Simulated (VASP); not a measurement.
A run of VASP 6.6.1 is set up as follows.

File INCAR:

```
ALGO = Normal
EDIFF = 1E-6
ENCUT = 500
GGA_COMPAT = F
ISIF = 2
ISMEAR = 0
LASPH = T
LCHARG = F
LREAL = F
LWAVE = F
NBANDS = 8
NELM = 120
PREC = Accurate
SIGMA = 0.05
```

Contents of KPOINTS:

```
k-points
0
Gamma
  18 18 18
```

POSCAR

```
Al
1.0
    2.6829276232      0.0000000000      0.0000000000
    0.0000000000      2.6829276232      0.0000000000
    0.0000000000      0.0000000000      2.6829276232
Al
1
Direct
    0.0000000000      0.0000000000      0.0000000000
```

Potentials or basis: VASP PAW LDA potentials, release 64 (Al).

Command:

```sh
$ cat potpaw_LDA.64/Al/POTCAR > POTCAR
$ mpirun -np 1 vasp_std > vasp.out
```

What does it give for the pressure?

0.0 GPa.

What does it give for the band gap on the k mesh?

Zero (an odd number of electrons rules out a gap without spin polarisation).

Run time: the LDA single point behind this needed 18 s of wall time on one MPI rank of Intel Xeon (Emerald Rapids). The host was shared with other jobs.
